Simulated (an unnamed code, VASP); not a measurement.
**Sn3PbS4 in VASP and in the unnamed code**

```xyz
8
Lattice="5.9562 0.0000 0.0000 -0.0802 5.9946 0.0000 -1.2850 -1.2772 5.8998" Properties=species:S:1:pos:R:3 pbc="T T T"
Sn   -0.4822    2.4889    2.8892
Sn    2.4579   -0.1890    2.9431
Sn    2.5037    2.8457    0.0496
Pb    4.2487    4.4795    5.8136
S     2.6163    5.4884    0.3594
S     5.7484    2.7280    0.3204
S     2.7670    2.4662    2.6293
S    -0.2109   -0.1609    2.6948
```

Change from the starting cell: the structure that the rattled cell fell into.

Alike in both runs: task single point; functional PBE; k mesh 4 × 4 × 4; occupations gaussian, width 0.1 eV; no spin polarisation.

|  | VASP | unnamed code |
| --- | --- | --- |
| version | VASP 6.6.1 | unnamed code |
| potentials or method | VASP PAW PBE potentials, release 64 (Sn_d, Pb_d, S) | scalar-relativistic, plane waves, PAW |
| plane-wave cutoff (eV) | 520 | 420 |
| valence electrons in the cell | 80 | 80 |

VASP gave:

- gap on the k mesh at the Fermi level (eV): 1.06
- least direct gap on the mesh (eV): 1.28
- pressure (GPa): -0.1
- traceless stress, the component that is largest in VASP (GPa): -0.07
- rms of the force components (eV/Å): 0.010

Problem. What did the unnamed code give for the same quantities?

Solution. gap on the k mesh at the Fermi level (eV): 1.07; least direct gap on the mesh (eV): 1.28; pressure (GPa): -0.1; traceless stress, the component that is largest in VASP (GPa): -0.07; rms of the force components (eV/Å): 0.010.

Atom by atom the forces differ by 0.002 eV/Å (rms over components). With one functional, cell and mesh, what is left measures potentials, basis and numerics.

Spin-orbit coupling is off throughout.

Time and hardware:

- unnamed code: 8 s of wall time on 4 threads of an Arm Neoverse V1, started by `dft run input.yaml --threads 4 --pin off --max-ram 8192MiB --backend cpu --events-out ev --progress --plain --runs-dir out`.

Each time is that of a single run on a shared host, so it is rough. A run may also have computed things that aren't shown. The unnamed code was a development build.
